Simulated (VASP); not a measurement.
# Fe3Co (P4/mmm) in VASP: a series of runs

Runs on Fe3Co. Level: PBEsol. Tasks: single point.

All numbers are computed with VASP 6.6.1; they aren't measurements. Logs are shortened: lines on timing, memory, paths and dates and some standing lists are left out, and cuts for length are marked.

## 1. The cell of the first run

It takes space group P4/mmm (No. 123, tetragonal). Conventional cell: a = 3.735 Å, b = 3.735 Å, c = 2.625 Å, α = 90.00°, β = 90.00°, γ = 90.00°. Fe (site symmetry 4/mmm) has 10 Fe at 2.28 to 2.63 Å and 4 Co at 2.64 Å within 3.0 Å. Within 3.0 Å of Fe (site symmetry mmm) lie 10 Fe at 2.28 to 2.64 Å and 4 Co at 2.28 Å. Co (site symmetry 4/mmm) has 12 Fe at 2.28 to 2.64 Å and 2 Co at 2.63 Å within 3.0 Å.

## 2. Single point, PBEsol

The input, INCAR:

```
PREC = Accurate ; ENCUT = 520
EDIFF = 1E-6 ; ISMEAR = 0
SIGMA = 0.1 ; LREAL = F
LASPH = T ; NELM = 80
ALGO = Fast ; ISIF = 2
LWAVE = F ; LCHARG = F
GGA = PS ; NBANDS = 24
```

The input, KPOINTS:

```
regular mesh
0
Gamma
  10 10 14
```

The input, POSCAR:

```
Fe3Co
1.0
    3.7351602846      0.0000000000      0.0000000000
    0.0000000000      3.7351602846      0.0000000000
    0.0000000000      0.0000000000      2.6250089484
Fe Co
3 1
Direct
    0.5000000000      0.5000000000      0.0000000000
    0.5000000000      0.0000000000      0.5000000000
    0.0000000000      0.5000000000      0.5000000000
    0.0000000000      0.0000000000      0.0000000000
```

Potentials or basis: VASP PAW PBE potentials, release 64 (Fe, Co).

Started as:

```
> cat potpaw_PBE.64/Fe/POTCAR potpaw_PBE.64/Co/POTCAR > POTCAR
> mpirun -np 1 vasp_std > vasp.out
```

OUTCAR:

```text
PREC = Accurate
   ENCUT = 520
   EDIFF = 1E-6
   ISMEAR = 0
   LREAL = F
   LASPH = T
   NELM = 80
   ISIF = 2
   GGA = PS

 ion  position               nearest neighbor table
   1  0.500  0.500  0.000-   2 2.28   3 2.28   2 2.28   3 2.28   2 2.28   2 2.28   3 2.28   3 2.28
                             4 2.64   4 2.64   4 2.64   4 2.64
   2  0.500  0.000  0.500-   1 2.28   4 2.28   1 2.28   4 2.28   1 2.28   1 2.28   4 2.28   4 2.28
                             3 2.64   3 2.64   3 2.64   3 2.64
   3  0.000  0.500  0.500-   1 2.28   4 2.28   1 2.28   4 2.28   4 2.28   4 2.28   1 2.28   1 2.28
                             2 2.64   2 2.64   2 2.64   2 2.64
   4  0.000  0.000  0.000-   2 2.28   3 2.28   2 2.28   3 2.28   3 2.28   3 2.28   2 2.28   2 2.28
                             1 2.64   1 2.64   1 2.64   1 2.64

  LATTYP: Found a simple tetragonal cell.
 ALAT       =     3.7351602846
 C/A-ratio  =     0.7027834814

  Lattice vectors:

 A1 = (   3.7351602846,   0.0000000000,   0.0000000000)
 A2 = (   0.0000000000,   3.7351602846,   0.0000000000)
 A3 = (   0.0000000000,   0.0000000000,   2.6250089484)

Analysis of symmetry for initial positions (statically):
=====================================================================
 Subroutine PRICEL returns:
 Original cell was already a primitive cell.

 Routine SETGRP: Setting up the symmetry group for a
 simple tetragonal supercell.

 Subroutine GETGRP returns: Found 16 space group operations
 (whereof 16 operations were pure point group operations)
 out of a pool of 16 trial point group operations.

The static configuration has the point symmetry D_4h.

Analysis of symmetry for dynamics (positions and initial velocities):
=====================================================================
 Subroutine PRICEL returns:
 Original cell was already a primitive cell.

 Routine SETGRP: Setting up the symmetry group for a
 simple tetragonal supercell.

 Subroutine GETGRP returns: Found 16 space group operations
 (whereof 16 operations were pure point group operations)
 out of a pool of 16 trial point group operations.

The dynamic configuration has the point symmetry D_4h.

 Subroutine INISYM returns: Found 16 space group operations
 (whereof 16 operations are pure point group operations),
 and found     1 'primitive' translations

----------------------------------------------------------------------------------------

                                     Primitive cell

  volume of cell :      36.6226

  direct lattice vectors                    reciprocal lattice vectors
     3.735160285  0.000000000  0.000000000     0.267726128  0.000000000  0.000000000
     0.000000000  3.735160285  0.000000000     0.000000000  0.267726128  0.000000000
     0.000000000  0.000000000  2.625008948     0.000000000  0.000000000  0.380951082

  length of vectors
     3.735160285  3.735160285  2.625008948     0.267726128  0.267726128  0.380951082

  position of ions in fractional coordinates (direct lattice)
     0.500000000  0.500000000  0.000000000
     0.500000000  0.000000000  0.500000000
     0.000000000  0.500000000  0.500000000
     0.000000000  0.000000000  0.000000000

  ion indices of the primitive-cell ions
   primitive index   ion index
                 1           1
                 2           2
                 3           3
                 4           4

----------------------------------------------------------------------------------------

 KPOINTS: regular mesh

Automatic generation of k-mesh.
 Grid dimensions read from file:
 generate k-points for:   10   10   14

 Generating k-lattice:

  Cartesian coordinates                     Fractional coordinates (reciprocal lattice)
     0.026772613  0.000000000  0.000000000     0.100000000  0.000000000  0.000000000
     0.000000000  0.026772613  0.000000000     0.000000000  0.100000000  0.000000000
     0.000000000  0.000000000  0.027210792     0.000000000  0.000000000  0.071428571

  Length of vectors
     0.026772613  0.026772613  0.027210792

  Shift w.r.t. Gamma in fractional coordinates (k-lattice)
     0.000000000  0.000000000  0.000000000

 Subroutine IBZKPT returns following result:
 ===========================================

 Found    168 irreducible k-points:

 Following reciprocal coordinates:
            Coordinates               Weight
  0.000000  0.000000  0.000000      1.000000
  0.100000  0.000000  0.000000      4.000000
  0.200000  0.000000  0.000000      4.000000
  0.300000  0.000000  0.000000      4.000000
  0.400000  0.000000  0.000000      4.000000
  0.500000  0.000000  0.000000      2.000000
[... 16 lines left out ...]
  0.100000  0.000000  0.071429      8.000000
  0.200000  0.000000  0.071429      8.000000
 [... further k-points ...]
   k-points           NKPTS =    168   k-points in BZ     NKDIM =    168   number of bands    NBANDS=     24
   number of dos      NEDOS =    301   number of ions     NIONS =      4
   total plane-waves  NPLWV =  15680
   dimension x,y,z NGX =    28 NGY =   28 NGZ =   20
   dimension x,y,z NGXF=    56 NGYF=   56 NGZF=   40
   ions per type =               3   1
   NGX,Y,Z   is equivalent  to a cutoff of  12.46, 12.46, 12.67 a.u.
   NGXF,Y,Z  is equivalent  to a cutoff of  24.92, 24.92, 25.33 a.u.
 SYSTEM =  unknown system
   PREC   = accura    normal or accurate (medium, high low for compatibility)
   ISTART =      0    job   : 0-new  1-cont  2-samecut
   ICHARG =      2    charge: 1-file 2-atom 10-const
   ISPIN  =      1    spin polarized calculation?
   LNONCOLLINEAR =      F non collinear calculations
   LSORBIT =      F    spin-orbit coupling
   LASPH  =      T    aspherical Exc in radial PAW
   ENCUT  =  520.0 eV  38.22 Ry    6.18 a.u.   6.94  6.94  4.88*2*pi/ulx,y,z
   NELM   =     80;   NELMIN=  2; NELMDL= -5     # of ELM steps
   EDIFF  = 0.1E-05   stopping-criterion for ELM
   LREAL  =      F    real-space projection
   EDIFFG = 0.1E-04   stopping-criterion for IOM
   NSW    =      0    number of steps for IOM
   IBRION =     -1    ionic relax: 0-MD 1-quasi-New 2-CG
   NFREE  =      0    steps in history (QN), initial steepest desc. (CG)
   ISIF   =      2    stress and relaxation
   ISYM   =      2    0-nonsym 1-usesym 2-fastsym
   POTIM  = 0.5000    time-step for ionic-motion
   TEBEG  =    0.0;   TEEND  =   0.0 temperature during run
   PSTRESS=    0.0 pullay stress
   NELECT =      33.0000    total number of electrons
   NUPDOWN=      -1.0000    fix difference up-down
   EMIN   =  10.00;   EMAX   =-10.00  energy-range for DOS
   EFERMI =   0.00;   METHOD = LEGACY
   ISMEAR =     0;   SIGMA  =   0.10  broadening in eV -4-tet -1-fermi 0-gaus
   EFERMI_NEDOS =   21; number of points for ismear=-14 and -15
   IALGO  =     68    algorithm
   IMIX   =      4    mixing-type and parameters
     AMIX     =   0.40;   BMIX     =  1.00
     AMIX_MAG =   1.60;   BMIX_MAG =  1.00
  volume/ion in A,a.u.               =       9.16        61.79
  Fermi-wavevector in a.u.,A,eV,Ry     =   1.581235  2.988101 34.018698  2.500304
  Thomas-Fermi vector in A             =   2.681341
   LORBIT       =      0    0 simple, 1 ext, 2 COOP (PROOUT), +10 PAW based schemes
   GGA     = PS    functional components
   LHFCALC =     F    Hartree Fock is set to
   AEXX    =    0.0000 exact exchange contribution
   IVDW    =     0    specifies the selected vdW correction
   LEPSILON=     F    determine dielectric tensor
   LRPA    =     F    only Hartree local field effects (RPA)
 non-spin polarized calculation
 RMM-DIIS sequential band-by-band and
 Gauss-broadening in eV      SIGMA  =   0.10
  energy-cutoff  :      520.00
  volume of cell :       36.62
 maximum number of plane-waves:      1012
 NGX is ok and might be reduce to    28
   NGX = 13   NGY = 13   NGZ =  9

 number of electron      33.0000023 magnetization

 Free energy of the ion-electron system (eV)
  ---------------------------------------------------
  ext. energy  EPLUGINS =         0.00000000
  ---------------------------------------------------
  free energy    TOTEN  =       -32.51298134 eV

  energy without entropy =      -32.44847183  energy(sigma->0) =      -32.48072659

 E-fermi :   9.3152     XC(G=0): -14.5958

 val. band max:        9.3149739657   @ k =   0.2000   0.0000   0.4286
 cond. band min:       9.3154466381   @ k =   0.5000   0.1000   0.2143
 fundamental gap:      0.0004726724
 Fermi energy:         9.3151558696

 k-point     1 :       0.0000    0.0000    0.0000
  band No.  band energies     occupation
      1      -0.4913      2.00000
      2       3.4890      2.00000
      3       3.5655      2.00000
      4       3.6779      2.00000
      5       3.7270      2.00000
      6       5.6111      2.00000
[... 16 lines left out ...]
     23      10.9060      0.00000
     24      19.0794      0.00000

 k-point     2 :       0.1000    0.0000    0.0000
  band No.  band energies     occupation
      1      -0.3685      2.00000
      2       3.5166      2.00000
      3       3.6213      2.00000
      4       3.7412      2.00000
      5       3.7857      2.00000
      6       5.6450      2.00000
[... 16 lines left out ...]
     23      10.8986      0.00000
     24      19.0249      0.00000

 k-point     3 :       0.2000    0.0000    0.0000
  band No.  band energies     occupation
      1      -0.0074      2.00000
      2       3.4998      2.00000
      3       3.8279      2.00000
      4       3.9306      2.00000
      5       3.9570      2.00000
      6       5.7444      2.00000
[... 16 lines left out ...]
     23      11.9273      0.00000
     24      19.4925      0.00000
[... 514 lines left out ...]
 k-point    23 :       0.1000    0.0000    0.0714
  band No.  band energies     occupation
      1      -0.2430      2.00000
      2       3.6129      2.00000
      3       3.7146      2.00000
      4       3.8020      2.00000
      5       3.8529      2.00000
      6       5.6263      2.00000
[... 16 lines left out ...]
     23      11.7661      0.00000
     24      19.0260      0.00000

 k-point    24 :       0.2000    0.0000    0.0714
  band No.  band energies     occupation
      1       0.1146      2.00000
      2       3.6029      2.00000
      3       3.9164      2.00000
      4       3.9861      2.00000
      5       4.0271      2.00000
      6       5.7227      2.00000
[... 16 lines left out ...]
     23      12.4745      0.00000
     24      19.6771      0.00000

 [... further k-points ...]
[... 5 lines left out ...]
  --------------------------------------------------------------------------------------
  -------------------------------------------------------------------------------------
  Total        8.0339117      8.0339117      8.0555870      0.0000000      0.0000000      0.0000000
  in kB      351.4700809    351.4700809    352.4183406      0.0000000      0.0000000      0.0000000
  external PRESSURE =     351.7861675 kB  Pullay stress =       0.0000000 kB

 VOLUME and BASIS-vectors are now :
 -----------------------------------------------------------------------------
  energy-cutoff  :      520.00
  volume of cell :       36.62
      direct lattice vectors                 reciprocal lattice vectors
     3.735160285  0.000000000  0.000000000     0.267726128  0.000000000  0.000000000
     0.000000000  3.735160285  0.000000000     0.000000000  0.267726128  0.000000000
     0.000000000  0.000000000  2.625008948     0.000000000  0.000000000  0.380951082

 POSITION                                       TOTAL-FORCE (eV/Angst)
 -----------------------------------------------------------------------------------
      1.86758      1.86758      0.00000         0.000000      0.000000      0.000000
      1.86758      0.00000      1.31250         0.000000      0.000000      0.000000
      0.00000      1.86758      1.31250         0.000000      0.000000      0.000000
      0.00000      0.00000      0.00000         0.000000      0.000000      0.000000
 -----------------------------------------------------------------------------------
    total drift:                                0.000000      0.000000      0.000000

  FREE ENERGIE OF THE ION-ELECTRON SYSTEM (eV)
  ---------------------------------------------------
  free  energy   TOTEN  =       -32.5129813412 eV

  energy  without entropy=      -32.4484718342  energy(sigma->0) =      -32.48072659
```

Run time: 67 s. Hardware: 1 thread of Intel Xeon 6975P-C (Granite Rapids), shared host; peak memory 0.25 GiB.

Results:

```yaml
Free_energy: -32.5130 eV
Pressure: 35.2 GPa
```

Stress tensor (GPa, compression positive):
```
35.15  0.00  0.00
 0.00 35.15  0.00
 0.00  0.00 35.24
```

Caveat: the PAW data sets were made with another functional, which shifts forces and pressure a little; the run has no spin polarisation. Spin polarisation is off, so any magnetic state and its effect on volume and gap are missing.

(Part 1 of 2 ends here.)
